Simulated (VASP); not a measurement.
Wanted: the native input for a VASP 6.6.1 run.

```yaml
Task: single point
Functional: BLYP
Potentials_or_basis: VASP PAW PBE potentials, release 64 (Pd)
Cutoff: 520 eV
k_mesh: 8 × 8 × 12
Occupations: fermi-dirac, width 0.1 eV
Spin: no spin polarisation
Dipole_correction: no
Further_INCAR_settings: ALGO = Normal; EDIFF = 1e-06; NBANDS = 22
```

The structure of Pd lies in POSCAR:

```
Pd
1.0
    4.6049290045      0.0000000000      0.0000000000
   -2.3024645023      3.9879855005      0.0000000000
    0.0000000000      0.0000000000      2.7336891822
Pd
3
Direct
    0.0000000000      1.0000000000      1.0000000000
    0.3333333333      0.6666666667      0.5000000000
    0.6666666667      0.3333333333      0.5000000000
```

This isn't the form of Pd at room conditions, which is fcc.

These files were run (other wordings do the same):

INCAR

```
PREC = Accurate
ENCUT = 520
EDIFF = 1E-6
ISMEAR = -1
SIGMA = 0.1
LREAL = F
LASPH = T
NELM = 60
ALGO = Normal
ISIF = 2
LWAVE = F
LCHARG = F
GGA = B5
ALDAX = 1.0
AGGAX = 1.0
AGGAC = 1.0
ALDAC = 0.0
NBANDS = 22
```

KPOINTS

```
regular mesh
0
Gamma
  8 8 12
```

Potentials or basis: VASP PAW PBE potentials, release 64 (Pd).

Launch:

```sh
$ cat potpaw_PBE.64/Pd/POTCAR > POTCAR
$ mpirun -np 1 vasp_std > vasp.out
```

Results of the run:

| Item | Value |
| --- | --- |
| Pressure | 0.2 GPa |
| Band gap on the k mesh | zero (bands 15 and 16 overlap by 0.83 eV) |

Caveat: the PAW data sets were made with another functional, which shifts forces and pressure a little.

Wall time 93 s on 1 thread of Intel Xeon 8259CL (shared host), peak memory 0.2 GiB.
